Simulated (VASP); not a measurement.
# Al3GaN4 (P-43m) in VASP: notebook

Runs on Al3GaN4. Level: r2SCAN. Tasks: single point.

Everything below comes from runs of VASP 6.6.1. Logs are shortened: lines on timing, memory, paths and dates and some standing lists are left out, and cuts for length are marked.

**1. The cell of the first run**

It takes space group P-43m (No. 215, cubic). The conventional cell has a = 4.269 Å, b = 4.269 Å, c = 4.269 Å, α = 90.00°, β = 90.00°, γ = 90.00°. Al (site symmetry -42m) has 4 N at 1.84 Å within 2.4 Å. Within 2.5 Å of Ga (site symmetry -43m) lie 4 N at 1.89 Å. N (site symmetry 3m) has 3 Al at 1.84 Å and 1 Ga at 1.89 Å within 2.4 Å.

**2. Single point, r2SCAN (equal strain along all axes, cell held: -3.0 %, then relaxed in part)**

POSCAR reads:

```
Al3GaN4
1.0
    4.2692001729      0.0000000000      0.0000000000
    0.0000000000      4.2692001729      0.0000000000
    0.0000000000      0.0000000000      4.2692001729
Al Ga N
3 1 4
Direct
    0.5000000000      0.5000000000      0.0000000000
    0.5000000000      0.0000000000      0.5000000000
    0.0000000000      0.5000000000      0.5000000000
    0.0000000000      0.0000000000      0.0000000000
    0.7443164443      0.7443164443      0.2556835557
    0.7443164443      0.2556835557      0.7443164443
    0.2556835557      0.7443164443      0.7443164443
    0.2556835557      0.2556835557      0.2556835557
```

INCAR.step1 reads:

```
ALGO = Normal ; EDIFF = 1E-4
ENCUT = 520 ; GGA = PE
ISMEAR = 0 ; LASPH = T
LCHARG = F ; LREAL = F
LWAVE = T ; NBANDS = 31
NELM = 60 ; PREC = Accurate
SIGMA = 0.02
```

INCAR.step2 reads:

```
ALGO = Normal ; EDIFF = 1E-6
ENCUT = 520 ; ISIF = 2
ISMEAR = 0 ; ISTART = 1
LASPH = T ; LCHARG = T
LELF = T ; LMIXTAU = T
LREAL = F ; LVHAR = T
LWAVE = F ; METAGGA = R2SCAN
NBANDS = 31 ; NELM = 60
PREC = Accurate ; SIGMA = 0.02
```

KPOINTS reads:

```
k-points
0
Gamma
  6 6 6
```

Potentials or basis: VASP PAW PBE potentials, release 64 (Al, Ga_d, N).

Command:

```console
> cat potpaw_PBE.64/Al/POTCAR potpaw_PBE.64/Ga_d/POTCAR potpaw_PBE.64/N/POTCAR > POTCAR
> cp INCAR.step1 INCAR
> mpirun -np 1 vasp_std > vasp.out
> cp INCAR.step2 INCAR
> mpirun -np 1 vasp_std > vasp.out
```

OUTCAR:

```text
EDIFF = 1E-6
   ENCUT = 520
   ISIF = 2
   ISMEAR = 0
   ISTART = 1
   LASPH = T
   LREAL = F
   METAGGA = R2SCAN
   NELM = 60
   PREC = Accurate

 ion  position               nearest neighbor table
   1  0.500  0.500  0.000-   5 1.84   6 1.84   7 1.84   8 1.84   3 3.02   4 3.02   2 3.02   2 3.02
                             3 3.02   2 3.02   4 3.02   2 3.02   3 3.02   4 3.02   3 3.02   4 3.02
   2  0.500  0.000  0.500-   5 1.84   6 1.84   7 1.84   8 1.84   3 3.02   4 3.02   1 3.02   1 3.02
                             4 3.02   1 3.02   3 3.02   1 3.02   3 3.02   4 3.02   4 3.02   3 3.02
   3  0.000  0.500  0.500-   5 1.84   6 1.84   7 1.84   8 1.84   2 3.02   4 3.02   1 3.02   1 3.02
                             4 3.02   2 3.02   4 3.02   4 3.02   1 3.02   2 3.02   1 3.02   2 3.02
   4  0.000  0.000  0.000-   5 1.89   6 1.89   7 1.89   8 1.89   2 3.02   3 3.02   1 3.02   2 3.02
                             3 3.02   1 3.02   3 3.02   3 3.02   1 3.02   2 3.02   2 3.02   1 3.02
   5  0.744  0.744  0.256-   1 1.84   2 1.84   3 1.84   4 1.89
   6  0.744  0.256  0.744-   1 1.84   2 1.84   3 1.84   4 1.89
   7  0.256  0.744  0.744-   1 1.84   2 1.84   3 1.84   4 1.89
   8  0.256  0.256  0.256-   1 1.84   2 1.84   3 1.84   4 1.89

  LATTYP: Found a simple cubic cell.
 ALAT       =     4.2692001729

  Lattice vectors:

 A1 = (   4.2692001729,   0.0000000000,   0.0000000000)
 A2 = (   0.0000000000,   4.2692001729,   0.0000000000)
 A3 = (   0.0000000000,   0.0000000000,   4.2692001729)

Analysis of symmetry for initial positions (statically):
=====================================================================
 Subroutine PRICEL returns:
 Original cell was already a primitive cell.

 Routine SETGRP: Setting up the symmetry group for a
 simple cubic supercell.

 Subroutine GETGRP returns: Found 24 space group operations
 (whereof 24 operations were pure point group operations)
 out of a pool of 48 trial point group operations.

The static configuration has the point symmetry T_d .

Analysis of symmetry for dynamics (positions and initial velocities):
=====================================================================
 Subroutine PRICEL returns:
 Original cell was already a primitive cell.

 Routine SETGRP: Setting up the symmetry group for a
 simple cubic supercell.

 Subroutine GETGRP returns: Found 24 space group operations
 (whereof 24 operations were pure point group operations)
 out of a pool of 48 trial point group operations.

The dynamic configuration has the point symmetry T_d .

 Subroutine INISYM returns: Found 24 space group operations
 (whereof 24 operations are pure point group operations),
 and found     1 'primitive' translations

----------------------------------------------------------------------------------------

                                     Primitive cell

  volume of cell :      77.8107

  direct lattice vectors                    reciprocal lattice vectors
     4.269200173  0.000000000  0.000000000     0.234235913  0.000000000  0.000000000
     0.000000000  4.269200173  0.000000000     0.000000000  0.234235913  0.000000000
     0.000000000  0.000000000  4.269200173     0.000000000  0.000000000  0.234235913

  length of vectors
     4.269200173  4.269200173  4.269200173     0.234235913  0.234235913  0.234235913

  position of ions in fractional coordinates (direct lattice)
     0.500000000  0.500000000  0.000000000
     0.500000000  0.000000000  0.500000000
     0.000000000  0.500000000  0.500000000
     0.000000000  0.000000000  0.000000000
     0.744316444  0.744316444  0.255683556
     0.744316444  0.255683556  0.744316444
     0.255683556  0.744316444  0.744316444
     0.255683556  0.255683556  0.255683556

  ion indices of the primitive-cell ions
   primitive index   ion index
                 1           1
                 2           2
                 3           3
                 4           4
                 5           5
                 6           6
                 7           7
                 8           8

----------------------------------------------------------------------------------------

 KPOINTS: k-points

Automatic generation of k-mesh.
 Grid dimensions read from file:
 generate k-points for:    6    6    6

 Generating k-lattice:

  Cartesian coordinates                     Fractional coordinates (reciprocal lattice)
     0.039039319  0.000000000  0.000000000     0.166666667  0.000000000  0.000000000
     0.000000000  0.039039319  0.000000000     0.000000000  0.166666667  0.000000000
     0.000000000  0.000000000  0.039039319     0.000000000  0.000000000  0.166666667

  Length of vectors
     0.039039319  0.039039319  0.039039319

  Shift w.r.t. Gamma in fractional coordinates (k-lattice)
     0.000000000  0.000000000  0.000000000

 Subroutine IBZKPT returns following result:
 ===========================================

 Found     20 irreducible k-points:

 Following reciprocal coordinates:
            Coordinates               Weight
  0.000000  0.000000  0.000000      1.000000
  0.166667  0.000000  0.000000      6.000000
  0.333333  0.000000  0.000000      6.000000
  0.500000  0.000000  0.000000      3.000000
  0.166667  0.166667  0.000000     12.000000
  0.333333  0.166667  0.000000     24.000000
[... 12 lines left out ...]
  0.500000  0.500000  0.333333      6.000000
  0.500000  0.500000  0.500000      1.000000
   k-points           NKPTS =     20   k-points in BZ     NKDIM =     20   number of bands    NBANDS=     31
   number of dos      NEDOS =    301   number of ions     NIONS =      8
   total plane-waves  NPLWV =  32768
   dimension x,y,z NGX =    32 NGY =   32 NGZ =   32
   dimension x,y,z NGXF=    64 NGYF=   64 NGZF=   64
   ions per type =               3   1   4
   NGX,Y,Z   is equivalent  to a cutoff of  12.46, 12.46, 12.46 a.u.
   NGXF,Y,Z  is equivalent  to a cutoff of  24.92, 24.92, 24.92 a.u.
 SYSTEM =  unknown system
   PREC   = accura    normal or accurate (medium, high low for compatibility)
   ISTART =      1    job   : 0-new  1-cont  2-samecut
   ICHARG =      0    charge: 1-file 2-atom 10-const
   ISPIN  =      1    spin polarized calculation?
   LNONCOLLINEAR =      F non collinear calculations
   LSORBIT =      F    spin-orbit coupling
   LASPH  =      T    aspherical Exc in radial PAW
   ENCUT  =  520.0 eV  38.22 Ry    6.18 a.u.   7.94  7.94  7.94*2*pi/ulx,y,z
   NELM   =     60;   NELMIN=  2; NELMDL=  0     # of ELM steps
   EDIFF  = 0.1E-05   stopping-criterion for ELM
   LREAL  =      F    real-space projection
   EDIFFG = 0.1E-04   stopping-criterion for IOM
   NSW    =      0    number of steps for IOM
   IBRION =     -1    ionic relax: 0-MD 1-quasi-New 2-CG
   NFREE  =      0    steps in history (QN), initial steepest desc. (CG)
   ISIF   =      2    stress and relaxation
   ISYM   =      2    0-nonsym 1-usesym 2-fastsym
   POTIM  = 0.5000    time-step for ionic-motion
   TEBEG  =    0.0;   TEEND  =   0.0 temperature during run
   PSTRESS=    0.0 pullay stress
   NELECT =      42.0000    total number of electrons
   NUPDOWN=      -1.0000    fix difference up-down
   EMIN   =  10.00;   EMAX   =-10.00  energy-range for DOS
   EFERMI =   0.00;   METHOD = LEGACY
   ISMEAR =     0;   SIGMA  =   0.02  broadening in eV -4-tet -1-fermi 0-gaus
   EFERMI_NEDOS =   21; number of points for ismear=-14 and -15
   IALGO  =     38    algorithm
   IMIX   =      4    mixing-type and parameters
     AMIX     =   0.40;   BMIX     =  1.00
     AMIX_MAG =   1.60;   BMIX_MAG =  1.00
  volume/ion in A,a.u.               =       9.73        65.64
  Fermi-wavevector in a.u.,A,eV,Ry     =   1.332942  2.518896 24.173956  1.776736
  Thomas-Fermi vector in A             =   2.461839
   LORBIT       =      0    0 simple, 1 ext, 2 COOP (PROOUT), +10 PAW based schemes
   METAGGA = R2SCAN    functional components
   LHFCALC =     F    Hartree Fock is set to
   AEXX    =    0.0000 exact exchange contribution
   IVDW    =     0    specifies the selected vdW correction
   LEPSILON=     F    determine dielectric tensor
   LRPA    =     F    only Hartree local field effects (RPA)
 non-spin polarized calculation
 Gauss-broadening in eV      SIGMA  =   0.02
  energy-cutoff  :      520.00
  volume of cell :       77.81
 maximum number of plane-waves:      2176
 NGX is ok and might be reduce to    32

 number of electron      42.0000004 magnetization

 Free energy of the ion-electron system (eV)
  ---------------------------------------------------
  ext. energy  EPLUGINS =         0.00000000
  ---------------------------------------------------
  free energy    TOTEN  =       -78.93615035 eV

  energy without entropy =      -78.93615035  energy(sigma->0) =      -78.93615035

 E-fermi :   6.5107     XC(G=0): -12.2104

 val. band max:        6.4094722836   @ k =   0.1667   0.1667   0.0000
 cond. band min:      10.4942264106   @ k =   0.0000   0.0000   0.0000
 fundamental gap:      4.0847541269
 Fermi energy:         6.5106979994

 k-point     1 :       0.0000    0.0000    0.0000
  band No.  band energies     occupation
      1     -10.1822      2.00000
      2      -7.8773      2.00000
      3      -7.8773      2.00000
      4      -7.8773      2.00000
      5      -6.4773      2.00000
      6      -6.4773      2.00000
[... 23 lines left out ...]
     30      20.1180      0.00000
     31      20.1180      0.00000

 k-point     2 :       0.1667    0.0000    0.0000
  band No.  band energies     occupation
      1     -10.0385      2.00000
      2      -8.0056      2.00000
      3      -7.8826      2.00000
      4      -7.8826      2.00000
      5      -6.4749      2.00000
      6      -6.4709      2.00000
[... 23 lines left out ...]
     30      20.3401      0.00000
     31      20.3401      0.00000

 k-point     3 :       0.3333    0.0000    0.0000
  band No.  band energies     occupation
      1      -9.6307      2.00000
      2      -8.4141      2.00000
      3      -7.8932      2.00000
      4      -7.8932      2.00000
      5      -6.4701      2.00000
      6      -6.4548      2.00000
[... 23 lines left out ...]
     30      20.0799      0.00000
     31      20.6592      0.00000

 k-point     4 :       0.5000    0.0000    0.0000
  band No.  band energies     occupation
      1      -9.1028      2.00000
      2      -8.9598      2.00000
      3      -7.8983      2.00000
      4      -7.8983      2.00000
      5      -6.4677      2.00000
      6      -6.4281      2.00000
[... 23 lines left out ...]
     30      19.1857      0.00000
     31      19.6994      0.00000

 k-point     5 :       0.1667    0.1667    0.0000
  band No.  band energies     occupation
      1      -9.8998      2.00000
      2      -8.0162      2.00000
      3      -7.9822      2.00000
      4      -7.8905      2.00000
      5      -6.4705      2.00000
      6      -6.4663      2.00000
[... 23 lines left out ...]
     30      20.2221      0.00000
     31      20.4144      0.00000
[... 406 lines left out ...]
     30      19.1761      0.00000
     31      19.1762      0.00000

 k-point    18 :       0.5000    0.3333    0.3333
  band No.  band energies     occupation
      1      -8.5914      2.00000
      2      -8.4596      2.00000
      3      -8.2763      2.00000
      4      -8.0370      2.00000
      5      -6.4332      2.00000
      6      -6.4241      2.00000
[... 23 lines left out ...]
     30      18.9904      0.00000
     31      19.0625      0.00000

 k-point    19 :       0.5000    0.5000    0.3333
  band No.  band energies     occupation
      1      -8.4342      2.00000
      2      -8.4023      2.00000
      3      -8.4023      2.00000
      4      -8.0432      2.00000
      5      -6.4278      2.00000
      6      -6.4197      2.00000
[... 23 lines left out ...]
     30      18.7444      0.00000
     31      18.7447      0.00000

 k-point    20 :       0.5000    0.5000    0.5000
  band No.  band energies     occupation
      1      -8.3972      2.00000
      2      -8.3972      2.00000
      3      -8.3972      2.00000
      4      -8.0180      2.00000
      5      -6.4194      2.00000
      6      -6.4194      2.00000
[... 23 lines left out ...]
     30      18.5020      0.00000
     31      18.5027      0.00000

------------------------ aborting loop because EDIFF is reached ----------------------------------------

  FORCE on cell =-STRESS in cart. coord.  units (eV):
  Direction    XX          YY          ZZ          XY          YZ          ZX
  --------------------------------------------------------------------------------------
  -------------------------------------------------------------------------------------
  Total       11.0650996     11.0650996     11.0650996      0.0000000      0.0000000     -0.0000000
  in kB      227.8381026    227.8381026    227.8381026      0.0000000      0.0000000     -0.0000000
  external PRESSURE =     227.8381026 kB  Pullay stress =       0.0000000 kB

 VOLUME and BASIS-vectors are now :
 -----------------------------------------------------------------------------
  energy-cutoff  :      520.00
  volume of cell :       77.81
      direct lattice vectors                 reciprocal lattice vectors
     4.269200173  0.000000000  0.000000000     0.234235913  0.000000000  0.000000000
     0.000000000  4.269200173  0.000000000     0.000000000  0.234235913  0.000000000
     0.000000000  0.000000000  4.269200173     0.000000000  0.000000000  0.234235913

 POSITION                                       TOTAL-FORCE (eV/Angst)
 -----------------------------------------------------------------------------------
      2.13460      2.13460      0.00000         0.000000     -0.000000     -0.000000
      2.13460      0.00000      2.13460         0.000000     -0.000000     -0.000000
      0.00000      2.13460      2.13460         0.000000     -0.000000     -0.000000
      0.00000      0.00000      0.00000         0.000000     -0.000000     -0.000000
      3.17764      3.17764      1.09156        -0.048376     -0.048376      0.048376
      3.17764      1.09156      3.17764        -0.048376      0.048376     -0.048376
      1.09156      3.17764      3.17764         0.048376     -0.048376     -0.048376
      1.09156      1.09156      1.09156         0.048376      0.048376      0.048376
 -----------------------------------------------------------------------------------
    total drift:                                0.000000      0.000000      0.000000

  FREE ENERGIE OF THE ION-ELECTRON SYSTEM (eV)
  ---------------------------------------------------
  free  energy   TOTEN  =       -78.9361503480 eV

  energy  without entropy=      -78.9361503480  energy(sigma->0) =      -78.93615035
```

It took 1.9 min on 1 thread of Intel Xeon Platinum 8259CL at 2.50GHz (Skylake/Cascade Lake), shared host; peak memory 0.2 GiB.

Results:

```yaml
Free_energy: -78.9362 eV
Pressure: 22.8 GPa
Largest_force: 0.084 eV/Å
Band_gap_on_the_k_mesh: 4.08 eV
```

Forces on the atoms (eV/Å):
```
Al   0.000  0.000  0.000
Al   0.000  0.000  0.000
Al   0.000  0.000  0.000
Ga   0.000  0.000  0.000
N   -0.048 -0.048  0.048
N   -0.048  0.048 -0.048
N    0.048 -0.048 -0.048
N    0.048  0.048  0.048
```

Caveat: the cell differs from its parent crystal (equal strain along all axes, cell held: -3.0 %, then relaxed in part); the cell stands under pressure; the PAW data sets were made with another functional, which shifts forces and pressure a little. A k mesh can miss the band edges.

(Part 1 of 2 ends here.)
